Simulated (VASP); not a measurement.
# CaO (Fm-3m) in VASP: a series of runs

The runs below take CaO through relaxation of cell and atoms, with LDA.

All numbers are computed with VASP 6.6.1; they aren't measurements. Logs are shortened: lines on timing, memory, paths and dates and some standing lists are left out, and cuts for length are marked.

**1. The cell of the first run**

It takes space group Fm-3m (No. 225, cubic). The conventional cell has a = 4.586 Å, b = 4.586 Å, c = 4.586 Å, α = 90.00°, β = 90.00°, γ = 90.00°. Within 3.0 Å of Ca (site symmetry m-3m) lie 6 O at 2.29 Å. O (site symmetry m-3m) has 6 Ca at 2.29 Å within 3.0 Å.

**2. Relaxation of cell and atoms, LDA, target pressure 12 GPa, at which the enthalpy is minimised**

Contents of INCAR:

```
SYSTEM = CaO
PREC = Accurate
ENCUT = 600
EDIFF = 1E-7
ISMEAR = 0
SIGMA = 0.02
LREAL = .False.
LASPH = .True.
NELM = 120
ALGO = Normal
ISIF = 3
LWAVE = .False.
LCHARG = .False.
GGA = CA
IBRION = 2
NSW = 70
EDIFFG = -0.004
PSTRESS = 120.0
GGA_COMPAT = .False.
NELMIN = 4
```

Contents of KPOINTS:

```
regular mesh
0
Gamma
  14 14 14
  0 0 0
```

Contents of POSCAR:

```
CaO
1.0
    0.0000000000      2.2931429288      2.2931429288
    2.2931429288      0.0000000000      2.2931429288
    2.2931429288      2.2931429288      0.0000000000
Ca O
1 1
Direct
    0.0000000000      0.0000000000      0.0000000000
    0.5000000000      0.5000000000      0.5000000000
```

Potentials or basis: VASP PAW LDA potentials, release 64 (Ca_sv, O).

Launch:

```bash
$ cat potpaw_LDA.64/Ca_sv/POTCAR potpaw_LDA.64/O/POTCAR > POTCAR
$ mpirun -np 1 vasp_std > vasp.out
```

OUTCAR:

```text
SYSTEM = CaO
   PREC = Accurate
   ENCUT = 600
   EDIFF = 1E-7
   ISMEAR = 0
   LREAL = .False.
   LASPH = .True.
   NELM = 120
   ISIF = 3
   GGA = CA
   IBRION = 2
   NSW = 70
   EDIFFG = -0.004
   PSTRESS = 120.0
   NELMIN = 4

 ion  position               nearest neighbor table
   1  0.000  0.000  0.000-   2 2.29   2 2.29   2 2.29   2 2.29   2 2.29   2 2.29
   2  0.500  0.500  0.500-   1 2.29   1 2.29   1 2.29   1 2.29   1 2.29   1 2.29

  LATTYP: Found a face centered cubic cell.
 ALAT       =     4.5862858576

  Lattice vectors:

 A1 = (   0.0000000000,   2.2931429288,   2.2931429288)
 A2 = (   2.2931429288,   0.0000000000,   2.2931429288)
 A3 = (   2.2931429288,   2.2931429288,   0.0000000000)

Analysis of symmetry for initial positions (statically):
=====================================================================
 Subroutine PRICEL returns:
 Original cell was already a primitive cell.

 Routine SETGRP: Setting up the symmetry group for a
 face centered cubic supercell.

 Subroutine GETGRP returns: Found 48 space group operations
 (whereof 48 operations were pure point group operations)
 out of a pool of 48 trial point group operations.

The static configuration has the point symmetry O_h .

Analysis of symmetry for dynamics (positions and initial velocities):
=====================================================================
 Subroutine PRICEL returns:
 Original cell was already a primitive cell.

 Routine SETGRP: Setting up the symmetry group for a
 face centered cubic supercell.

 Subroutine GETGRP returns: Found 48 space group operations
 (whereof 48 operations were pure point group operations)
 out of a pool of 48 trial point group operations.

The dynamic configuration has the point symmetry O_h .

 Subroutine INISYM returns: Found 48 space group operations
 (whereof 48 operations are pure point group operations),
 and found     1 'primitive' translations

----------------------------------------------------------------------------------------

                                     Primitive cell

  volume of cell :      24.1170

  direct lattice vectors                    reciprocal lattice vectors
     0.000000000  2.293142929  2.293142929    -0.218041359  0.218041359  0.218041359
     2.293142929  0.000000000  2.293142929     0.218041359 -0.218041359  0.218041359
     2.293142929  2.293142929  0.000000000     0.218041359  0.218041359 -0.218041359

  length of vectors
     3.242993830  3.242993830  3.242993830     0.377658712  0.377658712  0.377658712

  position of ions in fractional coordinates (direct lattice)
     0.000000000  0.000000000  0.000000000
     0.500000000  0.500000000  0.500000000

  ion indices of the primitive-cell ions
   primitive index   ion index
                 1           1
                 2           2

----------------------------------------------------------------------------------------

 KPOINTS: regular mesh

Automatic generation of k-mesh.
 Grid dimensions read from file:
 generate k-points for:   14   14   14

 Generating k-lattice:

  Cartesian coordinates                     Fractional coordinates (reciprocal lattice)
    -0.015574383  0.015574383  0.015574383     0.071428571  0.000000000  0.000000000
     0.015574383 -0.015574383  0.015574383     0.000000000  0.071428571  0.000000000
     0.015574383  0.015574383 -0.015574383     0.000000000  0.000000000  0.071428571

  Length of vectors
     0.026975622  0.026975622  0.026975622

  Shift w.r.t. Gamma in fractional coordinates (k-lattice)
     0.000000000  0.000000000  0.000000000

 Subroutine IBZKPT returns following result:
 ===========================================

 Found    104 irreducible k-points:

 Following reciprocal coordinates:
            Coordinates               Weight
  0.000000  0.000000  0.000000      1.000000
  0.071429  0.000000  0.000000      8.000000
  0.142857  0.000000  0.000000      8.000000
  0.214286  0.000000  0.000000      8.000000
  0.285714  0.000000  0.000000      8.000000
  0.357143  0.000000  0.000000      8.000000
[... 16 lines left out ...]
  0.214286  0.142857  0.000000     24.000000
  0.285714  0.142857  0.000000     24.000000
 [... further k-points ...]
   k-points           NKPTS =    104   k-points in BZ     NKDIM =    104   number of bands    NBANDS=     12
   number of dos      NEDOS =    301   number of ions     NIONS =      2
   total plane-waves  NPLWV =  21952
   dimension x,y,z NGX =    28 NGY =   28 NGZ =   28
   dimension x,y,z NGXF=    56 NGYF=   56 NGZF=   56
   ions per type =               1   1
   NGX,Y,Z   is equivalent  to a cutoff of  14.35, 14.35, 14.35 a.u.
   NGXF,Y,Z  is equivalent  to a cutoff of  28.71, 28.71, 28.71 a.u.
 SYSTEM =  CaO
   PREC   = accura    normal or accurate (medium, high low for compatibility)
   ISTART =      0    job   : 0-new  1-cont  2-samecut
   ICHARG =      2    charge: 1-file 2-atom 10-const
   ISPIN  =      1    spin polarized calculation?
   LNONCOLLINEAR =      F non collinear calculations
   LSORBIT =      F    spin-orbit coupling
   LASPH  =      T    aspherical Exc in radial PAW
   ENCUT  =  600.0 eV  44.10 Ry    6.64 a.u.   6.48  6.48  6.48*2*pi/ulx,y,z
   NELM   =    120;   NELMIN=  4; NELMDL= -5     # of ELM steps
   EDIFF  = 0.1E-06   stopping-criterion for ELM
   LREAL  =      F    real-space projection
   EDIFFG = -.4E-02   stopping-criterion for IOM
   NSW    =     70    number of steps for IOM
   IBRION =      2    ionic relax: 0-MD 1-quasi-New 2-CG
   NFREE  =      1    steps in history (QN), initial steepest desc. (CG)
   ISIF   =      3    stress and relaxation
   ISYM   =      2    0-nonsym 1-usesym 2-fastsym
   POTIM  = 0.5000    time-step for ionic-motion
   TEBEG  =    0.0;   TEEND  =   0.0 temperature during run
   PSTRESS=  120.0 pullay stress
   NELECT =      16.0000    total number of electrons
   NUPDOWN=      -1.0000    fix difference up-down
   EMIN   =  10.00;   EMAX   =-10.00  energy-range for DOS
   EFERMI =   0.00;   METHOD = LEGACY
   ISMEAR =     0;   SIGMA  =   0.02  broadening in eV -4-tet -1-fermi 0-gaus
   EFERMI_NEDOS =   21; number of points for ismear=-14 and -15
   IALGO  =     38    algorithm
   IMIX   =      4    mixing-type and parameters
     AMIX     =   0.40;   BMIX     =  1.00
     AMIX_MAG =   1.60;   BMIX_MAG =  1.00
  volume/ion in A,a.u.               =      12.06        81.37
  Fermi-wavevector in a.u.,A,eV,Ry     =   1.427821  2.698190 27.737819  2.038672
  Thomas-Fermi vector in A             =   2.547949
   LORBIT       =      0    0 simple, 1 ext, 2 COOP (PROOUT), +10 PAW based schemes
   GGA     = CA    functional components
   LHFCALC =     F    Hartree Fock is set to
   AEXX    =    0.0000 exact exchange contribution
   IVDW    =     0    specifies the selected vdW correction
   LEPSILON=     F    determine dielectric tensor
   LRPA    =     F    only Hartree local field effects (RPA)
 conjugate gradient relaxation of ions
 non-spin polarized calculation
 Gauss-broadening in eV      SIGMA  =   0.02
  energy-cutoff  :      600.00
  volume of cell :       24.12
 maximum number of plane-waves:       825
 NGX is ok and might be reduce to    28

--------------------------------------- Ionic step        1  -------------------------------------------

 number of electron      16.0000002 magnetization

 Free energy of the ion-electron system (eV)
  ---------------------------------------------------
  ext. energy  EPLUGINS =         0.00000000
  ---------------------------------------------------
  free energy    TOTEN  =       -14.13809482 eV

  energy without entropy =      -14.13809482  energy(sigma->0) =      -14.13809482

------------------------ aborting loop because EDIFF is reached ----------------------------------------

  FORCE on cell =-STRESS in cart. coord.  units (eV):
  Direction    XX          YY          ZZ          XY          YZ          ZX
  --------------------------------------------------------------------------------------
  -------------------------------------------------------------------------------------
  Total        1.9899146      1.9899146      1.9899146     -0.0000000     -0.0000000      0.0000000
  in kB      132.1970133    132.1970133    132.1970133     -0.0000000     -0.0000000      0.0000000
  external PRESSURE =      12.1970133 kB  Pullay stress =     120.0000000 kB
[... 61 lines left out ...]
  enthalpy is  TOTEN    =       -12.3318036789 eV   P V=        1.8304221290

--------------------------------------- Ionic step        3  -------------------------------------------

 number of electron      16.0000003 magnetization

 Free energy of the ion-electron system (eV)
  ---------------------------------------------------
  ext. energy  EPLUGINS =         0.00000000
  ---------------------------------------------------
  free energy    TOTEN  =       -14.15082230 eV

  energy without entropy =      -14.15082230  energy(sigma->0) =      -14.15082230

 E-fermi :   2.9466     XC(G=0): -11.7025

 val. band max:        2.8509073160   @ k =   0.0000   0.0000   0.0000
 cond. band min:       6.1985403958   @ k =   0.5000   0.5000   0.0000
 fundamental gap:      3.3476330798
 Fermi energy:         2.9466177950

 k-point     1 :       0.0000    0.0000    0.0000
  band No.  band energies     occupation
      1     -33.7254      2.00000
      2     -14.6342      2.00000
      3     -14.6342      2.00000
      4     -14.6342      2.00000
      5     -12.6204      2.00000
      6       2.8509      2.00000
      7       2.8509      2.00000
      8       2.8509      2.00000
      9       8.5847      0.00000
     10       9.2449      0.00000
     11       9.2449      0.00000
     12       9.2449      0.00000
[... 331 lines left out ...]
 k-point    24 :       0.2857    0.1429    0.0000
  band No.  band energies     occupation
      1     -33.6077      2.00000
      2     -15.7263      2.00000
      3     -14.7644      2.00000
      4     -14.7435      2.00000
      5     -11.5317      2.00000
      6       0.9306      2.00000
      7       2.1480      2.00000
      8       2.3064      2.00000
      9       8.2815      0.00000
     10      10.6239      0.00000
     11      11.0141      0.00000
     12      11.1354      0.00000

 [... further k-points ...]

------------------------ aborting loop because EDIFF is reached ----------------------------------------

  FORCE on cell =-STRESS in cart. coord.  units (eV):
  Direction    XX          YY          ZZ          XY          YZ          ZX
  --------------------------------------------------------------------------------------
  -------------------------------------------------------------------------------------
  Total        1.8184840      1.8184840      1.8184840      0.0000000      0.0000000      0.0000000
  in kB      120.0031891    120.0031891    120.0031891      0.0000000      0.0000000      0.0000000
  external PRESSURE =       0.0031891 kB  Pullay stress =     120.0000000 kB
[... 17 lines left out ...]
  FREE ENERGIE OF THE ION-ELECTRON SYSTEM (eV)
  ---------------------------------------------------
  free  energy   TOTEN  =       -14.1508223042 eV

  energy  without entropy=      -14.1508223042  energy(sigma->0) =      -14.15082230

  enthalpy is  TOTEN    =       -12.3323866061 eV   P V=        1.8184356981

 reached required accuracy - stopping structural energy minimisation
```

It took 87 s on 1 thread of Intel Xeon (Emerald Rapids), shared host; peak memory 0.17 GiB.

Results:

- Free energy: -14.1508 eV
- Relaxed volume: 12.14 Å³/atom
- Relaxed cell: a = 3.250 Å, b = 3.250 Å, c = 3.250 Å, α = 60.00°, β = 60.00°, γ = 60.00°
- Space group after relaxing (to 0.1 Å): Fm-3m (No. 225)
- Energy change on relaxing (the run minimises the enthalpy): -6.4 meV/atom
- Ionic steps: 3
- Pressure after relaxing: 12.0 GPa
- Band gap on the k mesh: 3.35 eV (least direct gap 3.67 eV)

The path:
```csv
step,energy change (eV),largest force (eV/Å),pressure (GPa),volume (Å³)
1,0.0000,0.0000,13.22,24.12
2,-0.0241,0.0000,10.84,24.44
3,-0.0127,0.0000,12.00,24.28
```

Final structure:
```yaml
crystal:
  lattice:
    - [0.00000, 2.29826, 2.29826]
    - [2.29826, 0.00000, 2.29826]
    - [2.29826, 2.29826, 0.00000]
  atoms:
    - { symbol: Ca, position: [0.00000, 0.00000, 0.00000] }
    - { symbol: O, position: [0.50000, 0.50000, 0.50000] }
```

Caveat: the cell is relaxed towards a set pressure, so the run minimises the enthalpy, not the energy.

**3. Relaxation of cell and atoms, LDA, target pressure 30 GPa, at which the enthalpy is minimised**

This run uses another cell than the first one, of 10.33 Å³/atom.

Contents of INCAR:

```
SYSTEM = CaO
PREC = Accurate ; ENCUT = 600
EDIFF = 1E-7 ; ISMEAR = 0
SIGMA = 0.02 ; LREAL = .FALSE.
LASPH = .TRUE. ; NELM = 120
ALGO = Normal ; ISIF = 3
LWAVE = .FALSE. ; LCHARG = .FALSE.
GGA = CA ; IBRION = 2
NSW = 70 ; EDIFFG = -0.004
PSTRESS = 300.0 ; GGA_COMPAT = .FALSE.
NELMIN = 4
```

Contents of KPOINTS:

```
Automatic mesh
0
G
  14 14 14
  0 0 0
```

Contents of POSCAR:

```
CaO
1.0
    0.0000000000      2.1781147849      2.1781147849
    2.1781147849      0.0000000000      2.1781147849
    2.1781147849      2.1781147849      0.0000000000
Ca O
1 1
Direct
    0.0000000000      0.0000000000      0.0000000000
    0.5000000000      0.5000000000      0.5000000000
```

Potentials or basis: VASP PAW LDA potentials, release 64 (Ca_sv, O).

Launch:

```bash
$ cat potpaw_LDA.64/Ca_sv/POTCAR potpaw_LDA.64/O/POTCAR > POTCAR
$ mpirun -np 1 vasp_std > vasp.out
```

Wall time 2.1 min (1 thread of Intel Xeon 8481C, shared host); peak memory 0.18 GiB.

Results (log left out):

| Property | Result |
| --- | --- |
| Free energy | -13.8960 eV |
| Relaxed volume | 11.17 Å³/atom |
| Relaxed cell | a = 3.161 Å, b = 3.161 Å, c = 3.161 Å, α = 60.00°, β = 60.00°, γ = 60.00° |
| Space group after relaxing (to 0.1 Å) | Fm-3m (No. 225) |
| Energy change on relaxing (the run minimises the enthalpy) | -210.0 meV/atom |
| Ionic steps | 4 |
| Pressure after relaxing | 29.9 GPa |
| Band gap on the k mesh | 3.22 eV (least direct gap 3.49 eV) |

Step by step:
| step | energy change (eV) | largest force (eV/Å) | pressure (GPa) | volume (Å³) |
| --- | --- | --- | --- | --- |
| 1 | 0.0000 | 0.0000 | 52.34 | 20.67 |
| 2 | -0.7230 | 0.0000 | 5.46 | 25.28 |
| 3 | -0.4302 | 0.0000 | 29.34 | 22.39 |
| 4 | -0.4200 | 0.0000 | 29.94 | 22.33 |

Final structure:
```xyz
2
Lattice="0.0000 2.2351 2.2351 2.2351 0.0000 2.2351 2.2351 2.2351 0.0000" Properties=species:S:1:pos:R:3 pbc="T T T"
Ca    0.0000    0.0000    0.0000
O     2.2351    2.2351    2.2351
```

Levels at points of the mesh, in eV from the valence-band top:
| k point | band 5 | band 6 | band 7 | band 8 | band 9 | band 10 | band 11 | band 12 |
| --- | --- | --- | --- | --- | --- | --- | --- | --- |
| (0.00, 0.00, 0.00) | -15.63 | 0.00 | 0.00 | 0.00 | 6.54 | 6.54 | 6.54 | 6.56 |
| (0.50, 0.00, 0.00) | -13.19 | -3.27 | -1.76 | -1.76 | 7.98 | 9.49 | 9.49 | 10.06 |
| (0.50, 0.50, 0.00) | -15.48 | -1.05 | -0.27 | -0.27 | 3.22 | 9.78 | 10.12 | 11.04 |

Caveat: the cell is relaxed towards a set pressure, so the run minimises the enthalpy, not the energy.
